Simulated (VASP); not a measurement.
A run of VASP 6.6.1 is set up as follows.

The input INCAR:

```
PREC = Accurate ; ENCUT = 600
EDIFF = 1E-6 ; ISMEAR = 0
SIGMA = 0.1 ; LREAL = False
LASPH = True ; NELM = 120
ALGO = Normal ; ISIF = 2
LWAVE = False ; LCHARG = True
GGA = PE ; LELF = True
LVHAR = True ; NBANDS = 46
GGA_COMPAT = False
```

File KPOINTS:

```
Automatic mesh
0
Gamma
  14 14 14
```

The input POSCAR:

```
W5C
1.0
   -1.6043985781      1.6043985781      8.9717186200
    1.6043985781     -1.6043985781      8.9717186200
    1.6043985781      1.6043985781     -8.9717186200
W C
5 1
Direct
    0.6167492406      0.6167492406      0.0000000000
    0.3832507594      0.3832507594      0.0000000000
    0.0000000000      0.0000000000      0.0000000000
    0.7973090808      0.7973090808      0.0000000000
    0.2026909192      0.2026909192      0.0000000000
    0.5000000000      0.5000000000      0.0000000000
```

Potentials or basis: VASP PAW PBE potentials, release 64 (W_sv, C).

Command:

```bash
$ cat potpaw_PBE.64/W_sv/POTCAR potpaw_PBE.64/C/POTCAR > POTCAR
$ mpirun -np 1 vasp_std > vasp.out
```

Question: Estimate the pressure.

Answer: -15.3 GPa.

Question: Estimate the largest force.

Answer: 0.005 eV/Å.

Forces on the atoms (eV/Å):
```
W    0.000  0.000  0.005
W    0.000  0.000 -0.005
W    0.000  0.000  0.000
W    0.000  0.000 -0.002
W    0.000  0.000  0.002
C    0.000  0.000  0.000
```

Caveat: the cell stands under tension.

The PBE single point behind this (6 atoms in its input) needed 1.8 h of wall time on one MPI rank of AMD EPYC 9R45 (Zen 5). The host was shared, so the time is rough.
